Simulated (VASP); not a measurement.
Set up this calculation in VASP 6.6.1, as the native input.

| Property | Result |
| --- | --- |
| Task | single point |
| Functional | PBE |
| Dispersion | D3(BJ) |
| Potentials or basis | VASP PAW PBE potentials, release 64 (O, H) |
| Cutoff | 520 eV |
| k mesh | 3 × 3 × 1 |
| Occupations | gaussian, width 0.1 eV |
| Spin | no spin polarisation |
| Dipole correction | yes |
| Further INCAR settings | ALGO = Normal; EDIFF = 1e-06; NBANDS = 11; NELMDL = -8 |

The structure of OH2 lies in POSCAR:

```
H2O
1.0
    6.2014901195      0.0000000000      0.0000000000
    0.0000000000      6.2014901195      0.0000000000
    0.0000000000      0.0000000000     26.8736371149
O H
1 2
Direct
    0.8028579761      0.3057740197      0.6125415733
    0.8937819235      0.3948467645      0.5879983741
    0.8556426726      0.3402074765      0.6455216026
```

The input as run:

INCAR

```
SYSTEM = H2O
  PREC = Accurate
  ENCUT = 520
  EDIFF = 1E-6
  ISMEAR = 0
  SIGMA = 0.1
  LREAL = .False.
  LASPH = .True.
  NELM = 120
  ALGO = Normal
  ISIF = 2
  LWAVE = .False.
  LCHARG = .False.
  LDIPOL = .True.
  IDIPOL = 3
  DIPOL = 0.5 0.5 0.615
  GGA = PE
  IVDW = 12
  NBANDS = 11
  GGA_COMPAT = .False.
  NELMDL = -8
```

KPOINTS

```
regular mesh
0
Gamma
  3 3 1
  0 0 0
```

Potentials or basis: VASP PAW PBE potentials, release 64 (O, H).

Run with:

```sh
$ cat potpaw_PBE.64/O/POTCAR potpaw_PBE.64/H/POTCAR > POTCAR
$ mpirun -np 1 vasp_std > vasp.out
```

Results of the run:

```
Largest force                   : 2.366 eV/Å
Gap between the frontier levels : 5.67 eV
Dispersion energy per atom      : -0.004 eV
```

Wall time 5.3 min on 1 thread of Intel Xeon 8481C, with other jobs on the host, peak memory 0.86 GiB.
